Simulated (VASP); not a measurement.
# MoSeS in VASP: single point with PBEsol

Aim: the single point of MoSeS with PBEsol.

All numbers are computed with VASP 6.6.1; they aren't measurements. Logs are shortened: lines on timing, memory, paths and dates and some standing lists are left out, and cuts for length are marked.

## (1) The cell of the first run

The cell holds a slab with vacuum, 3 atoms: a = 3.174 Å, b = 3.174 Å, c = 24.940 Å, α = 90.00°, β = 90.00°, γ = 120.00°.

## (2) Single point, PBEsol

INCAR reads:

```
SYSTEM = MoSeS
PREC     = Accurate       ! precision mode
ENCUT    = 400            ! plane-wave cutoff, eV
EDIFF    = 1E-6           ! SCF threshold, eV
ISMEAR   = 0              ! smearing method
SIGMA    = 0.04           ! smearing width, eV
LREAL    = .FALSE.        ! projectors in reciprocal space
LASPH    = .TRUE.         ! aspherical terms in the spheres
NELM     = 120            ! most SCF steps
ALGO     = Normal         ! electronic algorithm
ISIF     = 2              ! what is computed and relaxed
LWAVE    = .FALSE.        ! write WAVECAR
LCHARG   = .TRUE.         ! write CHGCAR
LDIPOL   = .TRUE.       
IDIPOL   = 3            
DIPOL    = 0.5 0.5 0.630
GGA      = PS             ! functional
LELF     = .TRUE.         ! ELF
LVHAR    = .TRUE.       
LVACPOTAV= .TRUE.       
NBANDS   = 20             ! bands
GGA_COMPAT= .FALSE.      
NELMDL   = -8
```

KPOINTS reads:

```
Automatic mesh
0
G
  12 12 1
  0 0 0
```

POSCAR reads:

```
MoSeS
1.0
    3.1742892627      0.0000000000      0.0000000000
   -1.5871446313      2.7490151404      0.0000000000
    0.0000000000      0.0000000000     24.9400000000
S Mo Se
1 1 1
Direct
    0.0000000000      0.0000000000      0.5659293224
    0.3333333333      0.6666666667      0.6274627594
    0.0000000000      0.0000000000      0.6959676383
```

Potentials or basis: VASP PAW PBE potentials, release 64 (S, Mo_sv, Se).

Launch:

```
> cat potpaw_PBE.64/S/POTCAR potpaw_PBE.64/Mo_sv/POTCAR potpaw_PBE.64/Se/POTCAR > POTCAR
> mpirun -np 1 vasp_std > vasp.out
```

OUTCAR:

```text
SYSTEM = MoSeS
   PREC = Accurate
   ENCUT = 400
   EDIFF = 1E-6
   ISMEAR = 0
   LREAL = .FALSE.
   LASPH = .TRUE.
   NELM = 120
   ISIF = 2
   GGA = PS
   NELMDL = -8

 ion  position               nearest neighbor table
   1  0.000  0.000  0.566-   2 2.39   2 2.39   2 2.39
   2  0.333  0.667  0.627-   1 2.39   1 2.39   1 2.39   3 2.51   3 2.51   3 2.51
   3  0.000  0.000  0.696-   2 2.51   2 2.51   2 2.51

  LATTYP: Found a hexagonal cell.
 ALAT       =     3.1742892627
 C/A-ratio  =     7.8568769057

  Lattice vectors:

 A1 = (   3.1742892627,   0.0000000000,   0.0000000000)
 A2 = (  -1.5871446313,   2.7490151404,   0.0000000000)
 A3 = (   0.0000000000,   0.0000000000,  24.9400000000)

Analysis of symmetry for initial positions (statically):
=====================================================================
 Subroutine PRICEL returns:
 Original cell was already a primitive cell.

 Routine SETGRP: Setting up the symmetry group for a
 hexagonal supercell.

 Subroutine GETGRP returns: Found  6 space group operations
 (whereof  6 operations were pure point group operations)
 out of a pool of 24 trial point group operations.

The static configuration has the point symmetry C_3v.

Analysis of symmetry for dynamics (positions and initial velocities):
=====================================================================
 Subroutine PRICEL returns:
 Original cell was already a primitive cell.

 Routine SETGRP: Setting up the symmetry group for a
 hexagonal supercell.

 Subroutine GETGRP returns: Found  6 space group operations
 (whereof  6 operations were pure point group operations)
 out of a pool of 24 trial point group operations.

The dynamic configuration has the point symmetry C_3v.

 Subroutine INISYM returns: Found  6 space group operations
 (whereof  6 operations are pure point group operations),
 and found     1 'primitive' translations

----------------------------------------------------------------------------------------

                                     Primitive cell

  volume of cell :     217.6307

  direct lattice vectors                    reciprocal lattice vectors
     3.174289263  0.000000000  0.000000000     0.315031151  0.181883320  0.000000000
    -1.587144631  2.749015140  0.000000000     0.000000000  0.363766640  0.000000000
     0.000000000  0.000000000 24.940000000     0.000000000  0.000000000  0.040096231

  length of vectors
     3.174289263  3.174289263 24.940000000     0.363766640  0.363766640  0.040096231

  position of ions in fractional coordinates (direct lattice)
     0.000000000  0.000000000  0.565929322
     0.333333333  0.666666667  0.627462759
     0.000000000  0.000000000  0.695967638

  ion indices of the primitive-cell ions
   primitive index   ion index
                 1           1
                 2           2
                 3           3

----------------------------------------------------------------------------------------

 KPOINTS: Automatic mesh

Automatic generation of k-mesh.
 Grid dimensions read from file:
 generate k-points for:   12   12    1

 Generating k-lattice:

  Cartesian coordinates                     Fractional coordinates (reciprocal lattice)
     0.026252596  0.015156943  0.000000000     0.083333333  0.000000000  0.000000000
     0.000000000  0.030313887  0.000000000     0.000000000  0.083333333  0.000000000
     0.000000000  0.000000000  0.040096231     0.000000000  0.000000000  1.000000000

  Length of vectors
     0.030313887  0.030313887  0.040096231

  Shift w.r.t. Gamma in fractional coordinates (k-lattice)
     0.000000000  0.000000000  0.000000000

 Subroutine IBZKPT returns following result:
 ===========================================

 Found     19 irreducible k-points:

 Following reciprocal coordinates:
            Coordinates               Weight
  0.000000  0.000000  0.000000      1.000000
  0.083333  0.000000  0.000000      6.000000
  0.166667  0.000000  0.000000      6.000000
  0.250000  0.000000  0.000000      6.000000
  0.333333 -0.000000  0.000000      6.000000
  0.416667  0.000000  0.000000      6.000000
[... 11 lines left out ...]
  0.333333  0.250000  0.000000     12.000000
  0.333333  0.333333  0.000000      2.000000
   k-points           NKPTS =     19   k-points in BZ     NKDIM =     19   number of bands    NBANDS=     20
   number of dos      NEDOS =    301   number of ions     NIONS =      3
   total plane-waves  NPLWV =  96768
   dimension x,y,z NGX =    24 NGY =   24 NGZ =  168
   dimension x,y,z NGXF=    48 NGYF=   48 NGZF=  336
   ions per type =               1   1   1
   NGX,Y,Z   is equivalent  to a cutoff of  12.57, 12.57, 11.20 a.u.
   NGXF,Y,Z  is equivalent  to a cutoff of  25.14, 25.14, 22.40 a.u.
 SYSTEM =  MoSeS
   PREC   = accura    normal or accurate (medium, high low for compatibility)
   ISTART =      0    job   : 0-new  1-cont  2-samecut
   ICHARG =      2    charge: 1-file 2-atom 10-const
   ISPIN  =      1    spin polarized calculation?
   LNONCOLLINEAR =      F non collinear calculations
   LSORBIT =      F    spin-orbit coupling
   LASPH  =      T    aspherical Exc in radial PAW
   ENCUT  =  400.0 eV  29.40 Ry    5.42 a.u.   5.18  5.18 40.67*2*pi/ulx,y,z
   NELM   =    120;   NELMIN=  2; NELMDL= -8     # of ELM steps
   EDIFF  = 0.1E-05   stopping-criterion for ELM
   LREAL  =      F    real-space projection
   EDIFFG = 0.1E-04   stopping-criterion for IOM
   NSW    =      0    number of steps for IOM
   IBRION =     -1    ionic relax: 0-MD 1-quasi-New 2-CG
   NFREE  =      0    steps in history (QN), initial steepest desc. (CG)
   ISIF   =      2    stress and relaxation
   ISYM   =      2    0-nonsym 1-usesym 2-fastsym
   POTIM  = 0.5000    time-step for ionic-motion
   TEBEG  =    0.0;   TEEND  =   0.0 temperature during run
   PSTRESS=    0.0 pullay stress
   NELECT =      26.0000    total number of electrons
   NUPDOWN=      -1.0000    fix difference up-down
   EMIN   =  10.00;   EMAX   =-10.00  energy-range for DOS
   EFERMI =   0.00;   METHOD = LEGACY
   ISMEAR =     0;   SIGMA  =   0.04  broadening in eV -4-tet -1-fermi 0-gaus
   EFERMI_NEDOS =   21; number of points for ismear=-14 and -15
   IALGO  =     38    algorithm
   IMIX   =      4    mixing-type and parameters
     AMIX     =   0.40;   BMIX     =  1.00
     AMIX_MAG =   1.60;   BMIX_MAG =  1.00
  volume/ion in A,a.u.               =      72.54       489.55
  Fermi-wavevector in a.u.,A,eV,Ry     =   0.806292  1.523672  8.845249  0.650107
  Thomas-Fermi vector in A             =   1.914698
   LORBIT       =      0    0 simple, 1 ext, 2 COOP (PROOUT), +10 PAW based schemes
   GGA     = PS    functional components
   LHFCALC =     F    Hartree Fock is set to
   AEXX    =    0.0000 exact exchange contribution
   IVDW    =     0    specifies the selected vdW correction
   LEPSILON=     F    determine dielectric tensor
   LRPA    =     F    only Hartree local field effects (RPA)
 non-spin polarized calculation
 Gauss-broadening in eV      SIGMA  =   0.04
  energy-cutoff  :      400.00
  volume of cell :      217.63
 maximum number of plane-waves:      3985
 NGX is ok and might be reduce to    24
   NGX = 11   NGY = 11   NGZ = 81

 dipolmoment           0.000000      0.000000      0.000020 electrons x Angstroem

 number of electron      25.9999998 magnetization

 dipolmoment           0.000000      0.000000     -0.034306 electrons x Angstroem

 Free energy of the ion-electron system (eV)
  ---------------------------------------------------
  ext. energy  EPLUGINS =         0.00000000
  ---------------------------------------------------
  free energy    TOTEN  =       -22.47216763 eV

  energy without entropy =      -22.47216763  energy(sigma->0) =      -22.47216763

 E-fermi :  -2.3334     XC(G=0):  -3.2185

 val. band max:       -2.5062815618   @ k =   0.3333   0.3333   0.0000
 cond. band min:      -0.8009971200   @ k =   0.1667   0.1667   0.0000
 fundamental gap:      1.7052844418
 Fermi energy:        -2.3333884677

 k-point     1 :       0.0000    0.0000    0.0000
  band No.  band energies     occupation
      1     -63.1455      2.00000
      2     -37.3842      2.00000
      3     -37.1063      2.00000
      4     -37.1063      2.00000
      5     -16.9731      2.00000
      6     -15.6039      2.00000
[... 12 lines left out ...]
     19       3.1136      0.00000
     20       3.1321      0.00000

 k-point     2 :       0.0833    0.0000    0.0000
  band No.  band energies     occupation
      1     -63.1429      2.00000
      2     -37.3788      2.00000
      3     -37.1329      2.00000
      4     -37.1122      2.00000
      5     -16.8649      2.00000
      6     -15.5493      2.00000
[... 12 lines left out ...]
     19       3.2628      0.00000
     20       3.2983      0.00000

 k-point     3 :       0.1667    0.0000    0.0000
  band No.  band energies     occupation
      1     -63.1356      2.00000
      2     -37.3640      2.00000
      3     -37.2053      2.00000
      4     -37.1287      2.00000
      5     -16.5549      2.00000
      6     -15.3936      2.00000
[... 12 lines left out ...]
     19       3.6747      0.00000
     20       3.7115      0.00000

 k-point     4 :       0.2500    0.0000    0.0000
  band No.  band energies     occupation
      1     -63.1257      2.00000
      2     -37.3438      2.00000
      3     -37.3030      2.00000
      4     -37.1513      2.00000
      5     -16.0887      2.00000
      6     -15.1628      2.00000
[... 314 lines left out ...]
 k-point    18 :       0.3333    0.2500    0.0000
  band No.  band energies     occupation
      1     -63.1022      2.00000
      2     -37.4272      2.00000
      3     -37.3085      2.00000
      4     -37.2956      2.00000
      5     -14.7074      2.00000
      6     -14.4433      2.00000
[... 12 lines left out ...]
     19       5.4790      0.00000
     20       6.5741      0.00000

 k-point    19 :       0.3333    0.3333    0.0000
  band No.  band energies     occupation
      1     -63.1009      2.00000
      2     -37.3978      2.00000
      3     -37.3540      2.00000
      4     -37.2930      2.00000
      5     -14.6221      2.00000
      6     -14.3842      2.00000
[... 12 lines left out ...]
     19       4.6580      0.00000
     20       6.9482      0.00000

------------------------ aborting loop because EDIFF is reached ----------------------------------------

  FORCE on cell =-STRESS in cart. coord.  units (eV):
  Direction    XX          YY          ZZ          XY          YZ          ZX
  --------------------------------------------------------------------------------------
  -------------------------------------------------------------------------------------
  Total        0.7675618      0.7675618     -0.0281208      0.0000000     -0.0000000     -0.0000000
  in kB        5.6507208      5.6507208     -0.2070231      0.0000000     -0.0000000     -0.0000000
  external PRESSURE =       3.6981395 kB  Pullay stress =       0.0000000 kB

 VOLUME and BASIS-vectors are now :
 -----------------------------------------------------------------------------
  energy-cutoff  :      400.00
  volume of cell :      217.63
      direct lattice vectors                 reciprocal lattice vectors
     3.174289263  0.000000000  0.000000000     0.315031151  0.181883320  0.000000000
    -1.587144631  2.749015140  0.000000000     0.000000000  0.363766640  0.000000000
     0.000000000  0.000000000 24.940000000     0.000000000  0.000000000  0.040096231

 POSITION                                       TOTAL-FORCE (eV/Angst)
 -----------------------------------------------------------------------------------
      0.00000      0.00000     14.11428        -0.000000     -0.000000     -0.004535
     -0.00000      1.83268     15.64892         0.000000      0.000000     -0.041848
      0.00000      0.00000     17.35743        -0.000000     -0.000000      0.046383
 -----------------------------------------------------------------------------------
    total drift:                                0.000000     -0.000000     -0.000022

  FREE ENERGIE OF THE ION-ELECTRON SYSTEM (eV)
  ---------------------------------------------------
  free  energy   TOTEN  =       -22.4721676332 eV

  energy  without entropy=      -22.4721676332  energy(sigma->0) =      -22.47216763

 vacuum level on the upper side and lower side of the slab         2.767         3.479
```

Wall time 97 s (1 thread of Intel Xeon Platinum 8259CL at 2.50GHz (Skylake/Cascade Lake), shared host); peak memory 0.3 GiB.

What came out:

```
Free energy            : -22.4722 eV
Largest force          : 0.046 eV/Å
Band gap on the k mesh : 1.71 eV (least direct gap 1.81 eV)
```

Forces in eV/Å, atoms in the order of the input:
```
S    0.000  0.000 -0.005
Mo   0.000  0.000 -0.042
Se   0.000  0.000  0.046
```

Caveat: the PAW data sets were made with another functional, which shifts forces and pressure a little.
